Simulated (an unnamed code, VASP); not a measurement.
# Hf: VASP beside the unnamed code

```xyz
2
Lattice="3.0763 0.0000 0.0000 -1.5381 2.6641 0.0000 0.0000 0.0000 4.8807" Properties=species:S:1:pos:R:3 pbc="T T T"
Hf    0.0000    1.7761    1.2202
Hf    1.5381    0.8880    3.6605
```

Alike in both runs: task single point; functional LDA; k mesh 19 × 19 × 11; occupations fermi-dirac, width 0.1 eV; no spin polarisation.

```csv
,VASP,unnamed code
version,VASP 6.6.1,unnamed code
potentials or method,"VASP PAW LDA potentials, release 64 (Hf_pv)","plane waves (420 eV) with PAW, scalar-relativistic"
plane-wave cutoff (eV),520,420
valence electrons in the cell,20,52
```

```tsv
	VASP	unnamed code	unnamed code less VASP
pressure (GPa)	5.4	5.2	-0.12
traceless stress, the component that is largest in VASP (GPa)	0.31	0.33	+0.019
```

The unnamed code warns that its potentials were made for another functional, while VASP's fit it. LDA's correlation is that of Perdew and Zunger in VASP and of Perdew and Wang (1992) in the unnamed code. VASP's potentials hold 20 valence electrons a cell and the unnamed code's 52, so a difference there can come from the potentials and not from the codes.

Spin-orbit coupling is off throughout.
